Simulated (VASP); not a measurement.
Input of a VASP 6.6.1 run:

Contents of INCAR:

```
SYSTEM = Cr
ALGO = Normal
EDIFF = 1E-6
EDIFFG = -0.01
ENCUT = 600
GGA = CA
IBRION = 2
ISIF = 8
ISMEAR = 1
LASPH = .True.
LCHARG = .False.
LREAL = .False.
LWAVE = .False.
NELM = 100
NSW = 80
PREC = Accurate
SIGMA = 0.1
```

KPOINTS

```
k-points
0
Gamma
  18 18 18
  0 0 0
```

File POSCAR:

```
Cr
1.0
    2.8840000000      0.0000000000      0.0000000000
    0.0000000000      2.8840000000      0.0000000000
    0.0000000000      0.0000000000      2.8840000000
Cr
2
Direct
    0.0000000000      0.0000000000      0.0000000000
    0.5000000000      0.5000000000      0.5000000000
```

Potentials or basis: VASP PAW LDA potentials, release 64 (Cr_pv).

Run with:

```bash
$ cat potpaw_LDA.64/Cr_pv/POTCAR > POTCAR
$ mpirun -np 1 vasp_std > vasp.out
```

(1) Estimate the relaxed cell.

(2) Estimate the relaxed volume.

## Answers

(1) a = 2.788 Å, b = 2.788 Å, c = 2.788 Å, α = 90.00°, β = 90.00°, γ = 90.00°.

(2) 10.84 Å³/atom.

Caveat: the run has no spin polarisation.

Run time: the LDA cell relaxation behind this (2 atoms in its input) took 94 s (wall time) on one MPI rank of Intel Xeon 6975P-C (Granite Rapids). The host was shared with other jobs.
